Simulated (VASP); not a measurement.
Set up this calculation in VASP 6.6.1, as the native input.

- Task: single point
- Functional: PBE
- Potentials or basis: VASP PAW PBE potentials, release 64 (Ga_d)
- Cutoff: 520 eV
- k mesh: 17 × 17 × 17
- Occupations: fermi-dirac, width 0.05 eV
- Spin: no spin polarisation
- Dipole correction: no
- Further INCAR settings: ALGO = Normal; EDIFF = 1e-06; NBANDS = 12

The structure of Ga lies in POSCAR:

```
Ga
1.0
    0.0000000000      2.1032046148      2.1032046148
    2.1032046148      0.0000000000      2.1032046148
    2.1032046148      2.1032046148      0.0000000000
Ga
1
Direct
    0.0000000000      0.0000000000      0.0000000000
```

This cell differs from its parent crystal: volume scaled by 0.98.

One way to write it, as run:

INCAR

```
SYSTEM = Ga
ALGO = Normal ; EDIFF = 1E-6
ENCUT = 520 ; GGA = PE
ISIF = 2 ; ISMEAR = -1
LASPH = .True. ; LCHARG = .True.
LELF = .True. ; LREAL = .False.
LVHAR = .True. ; LWAVE = .False.
NBANDS = 12 ; NELM = 80
PREC = Accurate ; SIGMA = 0.05
```

KPOINTS

```
k-points
0
Gamma
  17 17 17
  0 0 0
```

Potentials or basis: VASP PAW PBE potentials, release 64 (Ga_d).

Run with:

```bash
$ cat potpaw_PBE.64/Ga_d/POTCAR > POTCAR
$ mpirun -np 1 vasp_std > vasp.out
```

It gave:

```json
{"Pressure": "1.1 GPa"}
```

Run time: 20 s on 1 thread of Intel(R) Xeon(R) Platinum 8488C (Sapphire Rapids) (shared host), peak memory 0.16 GiB.
